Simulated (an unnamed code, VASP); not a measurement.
One calculation of AlIn3N4, two programs

Contents of INCAR:

```
SYSTEM = AlIn3N4
PREC = Accurate
ENCUT = 600
EDIFF = 1E-7
ISMEAR = 0
SIGMA = 0.1
LREAL = .False.
LASPH = .True.
NELM = 120
ALGO = Normal
ISIF = 3
LWAVE = .False.
LCHARG = .False.
GGA = PE
IBRION = 2
NSW = 90
EDIFFG = -0.04
GGA_COMPAT = .False.
NELMIN = 4
```

Contents of KPOINTS:

```
Automatic mesh
0
Gamma
  4 4 6
  0 0 0
```

Contents of POSCAR:

```
AlIn3N4
1.0
    3.6119588500     -5.1080811900      0.0000000000
    3.6119588500      5.1080811900      0.0000000000
    0.0000000000      0.0000000000      3.6119588500
Al In N
1 3 4
Direct
    0.5000000000      0.5000000000      0.5000000000
    0.5000000000      0.0000000000      0.0000000000
    0.0000000000      0.0000000000      0.5000000000
    0.0000000000      0.5000000000      0.0000000000
    0.7500000000      0.7500000000      0.0000000000
    0.7500000000      0.2500000000      0.5000000000
    0.2500000000      0.7500000000      0.5000000000
    0.2500000000      0.2500000000      0.0000000000
```

Input for the unnamed code:

```yaml
crystal:
  lattice:
    - [3.61195885, -5.10808119, 0.0]
    - [3.61195885, 5.10808119, 0.0]
    - [0.0, 0.0, 3.61195885]
  atoms:
    - { symbol: Al, position: [0.5, 0.5, 0.5] }
    - { symbol: In, position: [0.5, 0.0, 0.0] }
    - { symbol: In, position: [0.0, 0.0, 0.5] }
    - { symbol: In, position: [0.0, 0.5, 0.0] }
    - { symbol: "N", position: [0.75, 0.75, 0.0] }
    - { symbol: "N", position: [0.75, 0.25, 0.5] }
    - { symbol: "N", position: [0.25, 0.75, 0.5] }
    - { symbol: "N", position: [0.25, 0.25, 0.0] }
basis:
  ecutwfc: 420
kpoints:
  mp_grid: { grid: [4, 4, 6] }
hamiltonian:
  xc: pbe
scf:
  occupations: { method: gaussian, width: 0.1 }
  lower_state_search: "off"
output:
  forces: true
  stress: true
  eigenvalues: true
relax:
  adjacent_minimum: "off"
  f_tol: 0.04
  max_steps: 70
  cell: { stress_tol: 0.4 }
```

Alike in both runs: task relaxation of cell and atoms; functional PBE; k mesh 4 × 4 × 6; occupations gaussian, width 0.1 eV; no spin polarisation.

|  | VASP | unnamed code |
| --- | --- | --- |
| version | VASP 6.6.1 | unnamed code |
| potentials or method | VASP PAW PBE potentials, release 64 (Al, In_d, N), cutoff 600 eV | scalar-relativistic, plane waves, PAW |
| valence electrons in the cell | 62 | 62 |

|  | VASP | unnamed code | unnamed code less VASP |
| --- | --- | --- | --- |
| gap on the k mesh at the Fermi level, each at its own relaxed structure (eV) | 0.30 | 0.30 | -0.002 |
| relaxed volume (Å³/atom) | 11.94 | 11.95 | +0.012 |
| relaxed length of the cell vector where the two differ most in proportion (Å) | 3.224 | 3.229 | +0.0052 |

Noted on VASP's run: the volume moved by over 15 %.

Time and hardware:

- unnamed code: 60 s of wall time on 1 thread of an Arm Neoverse V2, started by `dft run input.yaml --threads 1 --pin off --max-ram 2560MiB --backend cpu --events-out ev --progress --plain --runs-dir out`.

Each time is that of a single run on a host shared with other jobs, which can slow it. The unnamed code's time covers its whole relaxation, of 6 steps. The unnamed code was a development build. These times show the scale of the cost.
